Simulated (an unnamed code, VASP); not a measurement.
Si2F in VASP and in the unnamed code

```
CELL_PARAMETERS angstrom
1.34609 0.77717 6.19763
-1.34609 0.77717 6.19763
0.00000 -1.55434 6.19763
ATOMIC_POSITIONS crystal
Si 0.77115 0.77115 0.77115
Si 0.22885 0.22885 0.22885
F 0.00000 0.00000 0.00000
```

Alike in both runs: functional PBE; k mesh 9 × 9 × 9; occupations gaussian, width 0.1 eV; no spin polarisation.

The unnamed code relaxed the structure, and its values are those at the end. VASP's run is a single point on that final structure, the one shown.

|  | VASP | unnamed code |
| --- | --- | --- |
| version | VASP 6.6.1 | unnamed code |
| potentials or method | VASP PAW PBE potentials, release 64 (Si, F) | scalar-relativistic, plane waves, PAW |
| plane-wave cutoff (eV) | 520 | 420 |
| valence electrons in the cell | 15 | 15 |

```csv
,VASP,unnamed code,unnamed code less VASP
gap on the k mesh at the Fermi level (eV),none,none,-
pressure (GPa),-0.1,0.0,+0.15
```

A gap of «none» marks a metal or a gap that the smearing closes. The functional is the same, so the differences come from potentials, cutoffs and numerics.

Run times:

- unnamed code: 58 s of wall time on 1 thread of an Arm Neoverse V1, started by `dft run input.yaml --threads 1 --pin off --max-ram 2048MiB --backend cpu --events-out ev --progress --plain --runs-dir out`.

Each time is that of a single run on a host shared with other jobs, which can slow it. The unnamed code's time covers its whole relaxation, of 21 steps. The unnamed code was a development build. These times show the scale of the cost.
